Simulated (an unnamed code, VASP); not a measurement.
# SnSe4: VASP beside the unnamed code

```
CELL_PARAMETERS angstrom
3.97047 0.00000 0.00000
-1.98523 3.43853 0.00000
0.00000 0.00000 10.32672
ATOMIC_POSITIONS crystal
Sn 0.00000 0.00000 0.50000
Se 0.33333 0.66667 0.00000
Se 0.66667 0.33333 0.00000
Se 0.00000 0.00000 0.70123
Se 0.00000 0.00000 0.29877
```

Alike in both runs: task relaxation of cell and atoms; functional PBE; k mesh 6 × 6 × 2; occupations gaussian, width 0.1 eV; no spin polarisation.

```csv
,VASP,unnamed code
version,VASP 6.6.1,unnamed code
potentials or method,"VASP PAW PBE potentials, release 64 (Sn_d, Se), cutoff 600 eV","scalar-relativistic, plane waves, PAW"
valence electrons in the cell,38,78
```

The unnamed code gave:

* gap on the k mesh at the Fermi level, each at its own relaxed structure (eV): none
* relaxed volume (Å³/atom): 37.04
* relaxed cell length with the largest relative difference (Å): 10.687

Question: Estimate VASP's values.

Answer: gap on the k mesh at the Fermi level, each at its own relaxed structure (eV): none; relaxed volume (Å³/atom): 38.27; relaxed cell length with the largest relative difference (Å): 10.882.

A gap of «none» marks a metal or a gap that the smearing closes. VASP's potentials hold 38 valence electrons a cell and the unnamed code's 78, so a difference there can come from the potentials and not from the codes.

Noted on VASP's run: the volume moved by over 15 %.

Run times:

- unnamed code: 89 s of wall time on 1 thread of an Intel Xeon at 2.5 GHz (Skylake/Cascade Lake), started by `dft run input.yaml --threads 1 --pin off --max-ram 2560MiB --backend cpu --events-out ev --progress --plain --runs-dir out`.

Each run was timed once on a host shared with other jobs, which can slow it. The unnamed code's time covers its whole relaxation, of 6 steps. The unnamed code was a development build.
